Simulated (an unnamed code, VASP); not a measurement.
Two plane-wave programs on TiCo

The input POSCAR:

```
TiCo
1.0
    2.9861109900      0.0000000000      0.0000000000
    0.0000000000      2.9861109900      0.0000000000
    0.0000000000      0.0000000000      2.9861109900
Co Ti
1 1
Direct
    0.5000000000      0.5000000000      0.5000000000
    0.0000000000      0.0000000000      0.0000000000
```

The input INCAR.step1:

```
SYSTEM = TiCo
  PREC = Accurate
  ENCUT = 760
  ISMEAR = -1
  SIGMA = 0.025
  LREAL = .False.
  LASPH = .True.
  NELM = 200
  ISPIN = 2
  MAGMOM = 2 1
  LMAXMIX = 4
  NBANDS = 26
  GGA = PE
  ALGO = Normal
  EDIFF = 1E-5
  LWAVE = .True.
  LCHARG = .False.
  GGA_COMPAT = .False.
```

INCAR.step2

```
SYSTEM = TiCo
  PREC = Accurate
  ENCUT = 760
  EDIFF = 1E-6
  ISMEAR = -1
  SIGMA = 0.025
  LREAL = .False.
  LASPH = .True.
  NELM = 200
  ALGO = Normal
  ISIF = 2
  LWAVE = .False.
  LCHARG = .True.
  ISPIN = 2
  MAGMOM = 2 1
  LORBIT = 11
  LMAXMIX = 4
  METAGGA = R2SCAN
  LMIXTAU = .True.
  IVDW = 12
  VDW_S6 = 1.0
  VDW_S8 = 0.78981345
  VDW_A1 = 0.49484001
  VDW_A2 = 5.73083694
  LELF = .True.
  LVHAR = .True.
  NBANDS = 26
  ISTART = 1
  GGA_COMPAT = .False.
```

Contents of KPOINTS:

```
regular mesh
0
Gamma
  9 9 9
  0 0 0
```

The input input.yaml:

```yaml
crystal:
  lattice:
    - [2.98611099, 0.0, 0.0]
    - [0.0, 2.98611099, 0.0]
    - [0.0, 0.0, 2.98611099]
  atoms:
    - { symbol: Co, position: [0.5, 0.5, 0.5], spin: 2.0 }
    - { symbol: Ti, position: [0.0, 0.0, 0.0], spin: 1.0 }
hamiltonian:
  xc: r2scan
  pseudopotentials:
    kind: nc
    accuracy: standard
    paw: { Co: Co_ONCV_PBE-1.2.nc.paw, Ti: Ti_ONCV_PBE-1.2.nc.paw }
  dispersion: d3bj
magnetization:
  spin_polarized: true
kpoints:
  mp_grid: { grid: [9, 9, 9] }
scf:
  occupations: { method: fermi_dirac, width: 0.025 }
  n_extra_bands: 6
output:
  forces: true
  stress: true
  eigenvalues: true
  dos: { projected: false, de: 0.05, nscf_kmesh: { grid: [14, 14, 14] } }
```

Alike in both runs: functional r2SCAN; dispersion D3(BJ); k mesh 9 × 9 × 9; occupations fermi-dirac, width 0.025 eV; collinear spin.

|  | VASP | unnamed code |
| --- | --- | --- |
| version | VASP 6.6.1 | unnamed code |
| potentials or method | VASP PAW PBE potentials, release 64 (Co_sv, Ti_sv) | SG15 NC |
| plane-wave cutoff (eV) | 760 | 1225 |
| valence electrons in the cell | 29 | 29 |
| task | single point | density of states |

VASP gave:

* gap on the k mesh at the Fermi level (eV): none
* pressure (GPa): -2.2
* net moment per atom (μB): 0.43
* size of the moment on the site where the two differ most (μB): 1.40

Question: What did the unnamed code give for the same quantities?

Answer: gap on the k mesh at the Fermi level (eV): none; pressure (GPa): -1.7; net moment per atom (μB): 0.43; size of the moment on the site where the two differ most (μB): 1.52.

VASP's potentials were made for PBE, not for r2SCAN. Site moments also hang on the region over which each program counts them. A gap of «none» marks a metal or a gap that the smearing closes.

Noted on the unnamed code's run: the magnetic or orbital state may not be the lowest.

Run times:

- unnamed code: 47 s of wall time on 2 threads of an Arm Neoverse N1, started by `dft run input.yaml --threads 2 --pin off --max-ram 5120MiB --backend cpu --events-out ev --progress --plain --runs-dir out`.

Each time is that of a single run on a host shared with other jobs, which can slow it. A time includes anything else that the run computed. The unnamed code was a development build.
